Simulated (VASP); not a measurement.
# Al in VASP: relaxation of the atoms with PBE

Aim: the relaxation of the atoms of Al with PBE.

Program: VASP 6.6.1. These are calculated values, not measurements. Logs are shortened: lines on timing, memory, paths and dates and some standing lists are left out, and cuts for length are marked.

## (1) The cell of the first run

The cell holds a slab with vacuum, 17 atoms: a = 5.728 Å, b = 5.728 Å, c = 19.075 Å, α = 90.00°, β = 90.00°, γ = 90.00°.

## (2) Relaxation of the atoms, PBE

File INCAR:

```
PREC     = Accurate       # precision mode
ENCUT    = 520            # plane-wave cutoff, eV
EDIFF    = 1E-6           # SCF threshold, eV
ISMEAR   = 0              # smearing method
SIGMA    = 0.15           # smearing width, eV
LREAL    = Auto         
LASPH    = T              # aspherical terms in the spheres
NELM     = 100            # most SCF steps
ALGO     = Normal         # electronic algorithm
ISIF     = 2              # what is computed and relaxed
LWAVE    = F              # write WAVECAR
LCHARG   = F              # write CHGCAR
GGA      = PE             # functional
IBRION   = 2              # ionic algorithm
NSW      = 80             # ionic steps
EDIFFG   = -0.03          # ionic threshold
```

File KPOINTS:

```
regular mesh
0
Gamma
  3 3 1
```

File POSCAR:

```
Al
1.0
    5.7275650000      0.0000000000      0.0000000000
    0.0000000000      5.7275650000      0.0000000000
    0.0000000000      0.0000000000     19.0750000000
Al
17
Selective dynamics
Direct
    0.2500000000      0.2500000000      0.0524246000  F F F
    0.7500000000      0.2500000000      0.0524246000  F F F
    0.2500000000      0.7500000000      0.0524246000  F F F
    0.7500000000      0.7500000000      0.0524246000  F F F
    0.0000000000      0.0000000000      0.1585845000  T T T
    0.5000000000      0.0000000000      0.1585845000  T T T
    0.0000000000      0.5000000000      0.1585845000  T T T
    0.5000000000      0.5000000000      0.1585845000  T T T
    0.2500000000      0.2500000000      0.2647444000  T T T
    0.7500000000      0.2500000000      0.2647444000  T T T
    0.2500000000      0.7500000000      0.2647444000  T T T
    0.7500000000      0.7500000000      0.2647444000  T T T
    0.0000000000      0.0000000000      0.3709043000  T T T
    0.5000000000      0.0000000000      0.3709043000  T T T
    0.0000000000      0.5000000000      0.3709043000  T T T
    0.5000000000      0.5000000000      0.3709043000  T T T
    0.4930179000      0.7383856000      0.4788991000  T T T
```

Potentials or basis: VASP PAW PBE potentials, release 64 (Al).

On the command line:

```
$ cat potpaw_PBE.64/Al/POTCAR > POTCAR
$ mpirun -np 1 vasp_std > vasp.out
```

OUTCAR:

```text
PREC = Accurate
   ENCUT = 520
   EDIFF = 1E-6
   ISMEAR = 0
   LREAL = Auto
   LASPH = T
   NELM = 100
   ISIF = 2
   GGA = PE
   IBRION = 2
   NSW = 80
   EDIFFG = -0.03

 ion  position               nearest neighbor table
   1  0.250  0.250  0.052-   2 2.86   3 2.86   3 2.86   2 2.86   7 2.86   8 2.86   5 2.86   6 2.86

   2  0.750  0.250  0.052-   1 2.86   4 2.86   4 2.86   1 2.86   7 2.86   8 2.86   5 2.86   6 2.86

   3  0.250  0.750  0.052-   1 2.86   4 2.86   1 2.86   4 2.86   7 2.86   8 2.86   5 2.86   6 2.86
[... 21 lines left out ...]
  14  0.500  0.000  0.371-  17 2.55  16 2.86  13 2.86  16 2.86  13 2.86  10 2.86  11 2.86  12 2.86
                             9 2.86
  15  0.000  0.500  0.371-  13 2.86  16 2.86  13 2.86  16 2.86   9 2.86  10 2.86  11 2.86  12 2.86

  16  0.500  0.500  0.371-  17 2.47  15 2.86  14 2.86  14 2.86  15 2.86  10 2.86  11 2.86  12 2.86
                             9 2.86
  17  0.493  0.738  0.479-  16 2.47  14 2.55

  LATTYP: Found a simple tetragonal cell.
 ALAT       =     5.7275650000
 C/A-ratio  =     3.3303856002

  Lattice vectors:

 A1 = (   5.7275650000,   0.0000000000,   0.0000000000)
 A2 = (   0.0000000000,   5.7275650000,   0.0000000000)
 A3 = (   0.0000000000,   0.0000000000,  19.0750000000)

Analysis of symmetry for initial positions (statically):
=====================================================================
 Subroutine PRICEL returns:
 Original cell was already a primitive cell.

 Routine SETGRP: Setting up the symmetry group for a
 simple tetragonal supercell.

 Subroutine GETGRP returns: Found  1 space group operations
 (whereof  1 operations were pure point group operations)
 out of a pool of 16 trial point group operations.

The static configuration has the point symmetry C_1 .

Analysis of symmetry for dynamics (positions and initial velocities):
=====================================================================
 Subroutine PRICEL returns:
 Original cell was already a primitive cell.

 Routine SETGRP: Setting up the symmetry group for a
 simple tetragonal supercell.

 Subroutine GETGRP returns: Found  1 space group operations
 (whereof  1 operations were pure point group operations)
 out of a pool of 16 trial point group operations.

The dynamic configuration has the point symmetry C_1 .

Analysis of constrained symmetry for selective dynamics:
=====================================================================
 Subroutine PRICEL returns:
 Original cell was already a primitive cell.

 Routine SETGRP: Setting up the symmetry group for a
 simple tetragonal supercell.

 Subroutine GETGRP returns: Found  1 space group operations
 (whereof  1 operations were pure point group operations)
 out of a pool of 16 trial point group operations.

The constrained configuration has the point symmetry C_1 .

 Subroutine INISYM returns: Found  1 space group operations
 (whereof  1 operations are pure point group operations),
 and found     1 'primitive' translations

----------------------------------------------------------------------------------------

                                     Primitive cell

  volume of cell :     625.7554

  direct lattice vectors                    reciprocal lattice vectors
     5.727565000  0.000000000  0.000000000     0.174594265  0.000000000  0.000000000
     0.000000000  5.727565000  0.000000000     0.000000000  0.174594265  0.000000000
     0.000000000  0.000000000 19.075000000     0.000000000  0.000000000  0.052424640

  length of vectors
     5.727565000  5.727565000 19.075000000     0.174594265  0.174594265  0.052424640

  position of ions in fractional coordinates (direct lattice)
     0.250000000  0.250000000  0.052424600
     0.750000000  0.250000000  0.052424600
     0.250000000  0.750000000  0.052424600
     0.750000000  0.750000000  0.052424600
     0.000000000  0.000000000  0.158584500
     0.500000000  0.000000000  0.158584500
[... 9 lines left out ...]
     0.500000000  0.500000000  0.370904300
     0.493017900  0.738385600  0.478899100

  ion indices of the primitive-cell ions
   primitive index   ion index
                 1           1
                 2           2
                 3           3
                 4           4
                 5           5
                 6           6
[... 9 lines left out ...]
                16          16
                17          17

----------------------------------------------------------------------------------------

 KPOINTS: regular mesh

Automatic generation of k-mesh.
 Grid dimensions read from file:
 generate k-points for:    3    3    1

 Generating k-lattice:

  Cartesian coordinates                     Fractional coordinates (reciprocal lattice)
     0.058198088  0.000000000  0.000000000     0.333333333  0.000000000  0.000000000
     0.000000000  0.058198088  0.000000000     0.000000000  0.333333333  0.000000000
     0.000000000  0.000000000  0.052424640     0.000000000  0.000000000  1.000000000

  Length of vectors
     0.058198088  0.058198088  0.052424640

  Shift w.r.t. Gamma in fractional coordinates (k-lattice)
     0.000000000  0.000000000  0.000000000

 Subroutine IBZKPT returns following result:
 ===========================================

 Found      5 irreducible k-points:

 Following reciprocal coordinates:
            Coordinates               Weight
  0.000000  0.000000  0.000000      1.000000
  0.333333  0.000000  0.000000      2.000000
  0.000000  0.333333  0.000000      2.000000
  0.333333  0.333333  0.000000      2.000000
 -0.333333  0.333333  0.000000      2.000000
   k-points           NKPTS =      5   k-points in BZ     NKDIM =      5   number of bands    NBANDS=     34
   number of dos      NEDOS =    301   number of ions     NIONS =     17
   total plane-waves  NPLWV = 331776
   dimension x,y,z NGX =    48 NGY =   48 NGZ =  144
   dimension x,y,z NGXF=    96 NGYF=   96 NGZF=  288
   ions per type =              17
   NGX,Y,Z   is equivalent  to a cutoff of  13.93, 13.93, 12.55 a.u.
   NGXF,Y,Z  is equivalent  to a cutoff of  27.86, 27.86, 25.10 a.u.
 SYSTEM =  unknown system
   PREC   = accura    normal or accurate (medium, high low for compatibility)
   ISTART =      0    job   : 0-new  1-cont  2-samecut
   ICHARG =      2    charge: 1-file 2-atom 10-const
   ISPIN  =      1    spin polarized calculation?
   LNONCOLLINEAR =      F non collinear calculations
   LSORBIT =      F    spin-orbit coupling
   LASPH  =      T    aspherical Exc in radial PAW
   ENCUT  =  520.0 eV  38.22 Ry    6.18 a.u.  10.65 10.65 35.47*2*pi/ulx,y,z
   NELM   =    100;   NELMIN=  2; NELMDL= -5     # of ELM steps
   EDIFF  = 0.1E-05   stopping-criterion for ELM
   LREAL  =      T    real-space projection
   EDIFFG = -.3E-01   stopping-criterion for IOM
   NSW    =     80    number of steps for IOM
   IBRION =      2    ionic relax: 0-MD 1-quasi-New 2-CG
   NFREE  =      1    steps in history (QN), initial steepest desc. (CG)
   ISIF   =      2    stress and relaxation
   ISYM   =      2    0-nonsym 1-usesym 2-fastsym
   POTIM  = 0.5000    time-step for ionic-motion
   TEBEG  =    0.0;   TEEND  =   0.0 temperature during run
   PSTRESS=    0.0 pullay stress
   NELECT =      51.0000    total number of electrons
   NUPDOWN=      -1.0000    fix difference up-down
   EMIN   =  10.00;   EMAX   =-10.00  energy-range for DOS
   EFERMI =   0.00;   METHOD = LEGACY
   ISMEAR =     0;   SIGMA  =   0.15  broadening in eV -4-tet -1-fermi 0-gaus
   EFERMI_NEDOS =   21; number of points for ismear=-14 and -15
   IALGO  =     38    algorithm
   IMIX   =      4    mixing-type and parameters
     AMIX     =   0.40;   BMIX     =  1.00
     AMIX_MAG =   1.60;   BMIX_MAG =  1.00
  volume/ion in A,a.u.               =      36.81       248.40
  Fermi-wavevector in a.u.,A,eV,Ry     =   0.709790  1.341309  6.854645  0.503802
  Thomas-Fermi vector in A             =   1.796466
   LORBIT       =      0    0 simple, 1 ext, 2 COOP (PROOUT), +10 PAW based schemes
   GGA     = PE    functional components
   LHFCALC =     F    Hartree Fock is set to
   AEXX    =    0.0000 exact exchange contribution
   IVDW    =     0    specifies the selected vdW correction
   LEPSILON=     F    determine dielectric tensor
   LRPA    =     F    only Hartree local field effects (RPA)
 conjugate gradient relaxation of ions
 non-spin polarized calculation
 Gauss-broadening in eV      SIGMA  =   0.15
  energy-cutoff  :      520.00
  volume of cell :      625.76
 maximum number of plane-waves:     16899
 NGX is ok and might be reduce to    42

--------------------------------------- Ionic step        1  -------------------------------------------

 number of electron      51.0000000 magnetization

 Free energy of the ion-electron system (eV)
  ---------------------------------------------------
  ext. energy  EPLUGINS =         0.00000000
  ---------------------------------------------------
  free energy    TOTEN  =       -58.88185041 eV

  energy without entropy =      -58.77580997  energy(sigma->0) =      -58.82883019

------------------------ aborting loop because EDIFF is reached ----------------------------------------

  FORCE on cell =-STRESS in cart. coord.  units (eV):
  Direction    XX          YY          ZZ          XY          YZ          ZX
  --------------------------------------------------------------------------------------
  -------------------------------------------------------------------------------------
  Total       -8.2380733     -4.7837413      3.0012140     -0.0107223      0.3879048     -0.1067126
  in kB      -21.0926736    -12.2482394      7.6842759     -0.0274533      0.9931873     -0.2732258
  external PRESSURE =      -8.5522124 kB  Pullay stress =       0.0000000 kB
[... 134 lines left out ...]
  FREE ENERGIE OF THE ION-ELECTRON SYSTEM (eV)
  ---------------------------------------------------
  free  energy   TOTEN  =       -59.0595653941 eV

  energy  without entropy=      -58.9553007312  energy(sigma->0) =      -59.00743306

[... ionic steps 4 to 43 ...]

--------------------------------------- Ionic step       44  -------------------------------------------

 number of electron      51.0000000 magnetization

------------------------ aborting loop because EDIFF is reached ----------------------------------------
[... 97 lines left out ...]
--------------------------------------- Ionic step       46  -------------------------------------------

 number of electron      51.0000000 magnetization

 Free energy of the ion-electron system (eV)
  ---------------------------------------------------
  ext. energy  EPLUGINS =         0.00000000
  ---------------------------------------------------
  free energy    TOTEN  =       -59.63898375 eV

  energy without entropy =      -59.53828717  energy(sigma->0) =      -59.58863546

 E-fermi :   1.2017     XC(G=0):  -5.7362

 val. band max:        1.1577125557   @ k =   0.0000   0.0000   0.0000
 cond. band min:       1.3619505854   @ k =  -0.3333   0.3333   0.0000
 fundamental gap:      0.2042380298
 Fermi energy:         1.2016935045

 k-point     1 :       0.0000    0.0000    0.0000
  band No.  band energies     occupation
      1      -9.1272      2.00000
      2      -8.0468      2.00000
      3      -6.0742      2.00000
      4      -4.7653      2.00000
      5      -4.7019      2.00000
      6      -4.6895      2.00000
[... 218 lines left out ...]
  FREE ENERGIE OF THE ION-ELECTRON SYSTEM (eV)
  ---------------------------------------------------
  free  energy   TOTEN  =       -59.6389837492 eV

  energy  without entropy=      -59.5382871663  energy(sigma->0) =      -59.58863546

 reached required accuracy - stopping structural energy minimisation
```

Wall time 1.5 h (1 thread of Intel Xeon 8259CL, shared host); peak memory 0.75 GiB.

What came out:

```
Free energy               : -59.6390 eV
Energy gained by relaxing : 44.5 meV/atom
Ionic steps               : 46
Band gap on the k mesh    : zero (an odd number of electrons rules out a gap without spin polarisation)
```

Step by step:
```csv
step,energy change (eV),largest force on free atoms (eV/Å),pressure (GPa)
1,0.0000,1.2422,-0.86
3,-0.1777,0.1534,-0.96
5,-0.1843,0.1087,-0.99
7,-0.1904,0.0953,-1.04
9,-0.1949,0.0612,-1.13
11,-0.2017,0.0890,-1.25
13,-0.2035,0.1441,-1.34
15,-0.2081,0.1366,-1.39
17,-0.2259,0.2559,-1.60
19,-0.2396,0.4297,-1.85
21,-0.2530,0.4901,-1.94
23,-0.2705,0.6543,-2.19
25,-0.2971,0.5942,-2.17
27,-0.3399,0.4853,-2.33
29,-0.4353,0.4732,-2.39
31,-0.5440,0.4472,-2.40
33,-0.6279,0.4529,-2.25
35,-0.7056,0.3292,-1.97
37,-0.7297,0.1466,-1.93
39,-0.7428,0.1050,-1.87
41,-0.7499,0.1062,-1.79
43,-0.7547,0.0673,-1.72
45,-0.7566,0.0328,-1.68
46,-0.7571,0.0233,-1.66
```

Final structure:
```xyz
17
Lattice="5.7276 0.0000 0.0000 0.0000 5.7276 0.0000 0.0000 0.0000 19.0750" Properties=species:S:1:pos:R:3 pbc="T T T"
Al    1.4319    1.4319    1.0000
Al    4.2957    1.4319    1.0000
Al    1.4319    4.2957    1.0000
Al    4.2957    4.2957    1.0000
Al    0.0149    5.7265    3.0430
Al    2.8757    0.0033    3.0494
Al    0.0142    2.8692    3.0425
Al    2.8794    2.8668    3.0516
Al    1.5809    1.4285    5.2277
Al    4.4392    1.4276    5.1556
Al    1.6110    4.2895    5.3311
Al    4.4804    4.2929    5.2325
Al    0.1559    0.0401    7.2667
Al    3.1051    0.0379    7.2606
Al    0.1531    2.8154    7.2685
Al    3.1079    2.8115    7.2603
Al    1.6420    4.2875    8.9941
```

Caveat: the k points lie up to 0.37 Å⁻¹ apart, too coarse for converged energies and pressures of a metal; there is no dipole correction, which matters where the two faces differ.

The gap in the log of VASP goes by the Fermi energy; the results here count the filled bands.